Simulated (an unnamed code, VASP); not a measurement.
One calculation of NbN, two programs

File INCAR:

```
SYSTEM = NbN
ALGO     = Normal         ! electronic algorithm
EDIFF    = 1E-8           ! SCF threshold, eV
ENCUT    = 520            ! plane-wave cutoff, eV
GGA      = CA             ! functional
GGA_COMPAT= .False.      
ISIF     = 2              ! what is computed and relaxed
ISMEAR   = -1             ! smearing method
LASPH    = .True.         ! aspherical terms in the spheres
LCHARG   = .False.        ! write CHGCAR
LEFG     = .True.       
LREAL    = .False.        ! projectors in reciprocal space
LWAVE    = .False.        ! write WAVECAR
NBANDS   = 16             ! bands
NELM     = 120            ! most SCF steps
PREC     = Accurate       ! precision mode
SIGMA    = 0.08           ! smearing width, eV
```

File KPOINTS:

```
k-points
0
Gamma
  13 13 13
  0 0 0
```

The input POSCAR:

```
NbN
1.0
    0.0000000000      2.1945000000      2.2164450000
    2.1945000000      0.0000000000      2.2164450000
    2.1945000000      2.1945000000      0.0000000000
Nb N
1 1
Direct
    0.5000000000      0.5000000000      0.5000000000
    0.0000000000      0.0000000000      0.0000000000
```

Input for the unnamed code:

```yaml
crystal:
  lattice:
    - [0.0, 2.1945, 2.216445]
    - [2.1945, 0.0, 2.216445]
    - [2.1945, 2.1945, 0.0]
  atoms:
    - { symbol: Nb, position: [0.5, 0.5, 0.5] }
    - { symbol: "N", position: [0.0, 0.0, 0.0] }
kpoints:
  mp_grid: { grid: [13, 13, 13] }
scf:
  occupations: { method: fermi_dirac, width: 0.08 }
hamiltonian:
  xc: lda
  pseudopotentials: { kind: all_electron, datasets: crystal }
output:
  forces: true
  stress: true
  eigenvalues: true
  efg: { contact_densities: true }
```

Change from the starting cell: zz strain of +1 %, crystal datasets.

Alike in both runs: task electric field gradients; functional LDA; k mesh 13 × 13 × 13; occupations fermi-dirac, width 0.08 eV; no spin polarisation.

```csv
,VASP,unnamed code
version,VASP 6.6.1,unnamed code
potentials or method,"VASP PAW LDA potentials, release 64 (Nb_sv, N), cutoff 520 eV","all-electron PAW with datasets made for the crystal, scalar-relativistic"
```

VASP gave:

| Property | Result |
| --- | --- |
| pressure (GPa) | -10.6 |
| traceless stress, the component that is largest in VASP (GPa) | -3.79 |
| size of Vzz on the site where it differs most (V/Å²) | 3.6 |

Problem. Estimate the unnamed code's values.

Solution. Pressure (GPa): -10.7; traceless stress, the component that is largest in VASP (GPa): -3.78; size of Vzz on the site where it differs most (V/Å²): 3.5.

LDA's correlation is that of Perdew and Zunger in VASP and of Perdew and Wang (1992) in the unnamed code. The unnamed code ran all-electron here, and VASP with PAW potentials.

Time and hardware:

- unnamed code: 9 s of wall time on 1 thread of an Intel Xeon 6975P-C (Granite Rapids), started by `dft run input.yaml --threads 1 --pin off --max-ram 3072MiB --backend cpu --events-out ev --progress --plain --runs-dir out`.

Each run was timed once on a shared host, so it is rough. A run may also have computed things that aren't shown. The unnamed code was a development build. These times show the scale of the cost.
